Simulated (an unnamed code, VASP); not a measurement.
**Rb4P: VASP beside the unnamed code**

```xyz
5
Lattice="5.6632 0.0000 0.0000 0.0000 5.6632 0.0000 0.0000 0.0000 8.0090" Properties=species:S:1:pos:R:3 pbc="T T T"
Rb    2.8316    0.0000    2.0023
Rb    0.0000    2.8316    6.0068
Rb    2.8316    0.0000    6.0068
Rb    0.0000    2.8316    2.0023
P     0.0000    0.0000    0.0000
```

Change from the starting cell: ordered vacancies on the anion sites of antifluorite (P4/mmm, No. 123).

Alike in both runs: task single point; functional PBE; k mesh 4 × 4 × 2; occupations gaussian, width 0.1 eV; no spin polarisation.

```csv
,VASP,unnamed code
version,VASP 6.6.1,unnamed code
potentials or method,"VASP PAW PBE potentials, release 64 (Rb_sv, P)","scalar-relativistic, plane waves, PAW"
plane-wave cutoff (eV),520,420
valence electrons in the cell,41,41
```

The unnamed code gave:

- gap on the k mesh at the Fermi level (eV): none
- pressure (GPa): 0.6
- traceless stress, the component that is largest in VASP (GPa): -0.32
- rms of the force components (eV/Å): 0.182

Question: Estimate VASP's values.

Answer: gap on the k mesh at the Fermi level (eV): none; pressure (GPa): 0.6; traceless stress, the component that is largest in VASP (GPa): -0.32; rms of the force components (eV/Å): 0.180.

Atom by atom the forces differ by 0.002 eV/Å (rms over components). A gap of «none» marks a metal or a gap that the smearing closes. The functional is the same, so the differences come from potentials, cutoffs and numerics.

The k mesh is coarse, so the values compare programs but aren't converged.

Time and hardware:

|  | VASP | unnamed code |
| --- | --- | --- |
| wall time | not given | 4.9 s |
| run on | 1 core | 1 thread |
| processor | AMD EPYC 9R45 (Zen 5) | Intel Xeon Platinum 8488C (Sapphire Rapids) |
| launch command | `mpirun -np 1 vasp_std > vasp.out` | `dft run input.yaml --threads 1 --pin off --max-ram 2048MiB --backend cpu --events-out ev --progress --plain --runs-dir out` |

Each time is that of a single run on a shared host, so it is rough. A run may also have computed things that aren't shown. The unnamed code was a development build. These times show the scale of the cost.
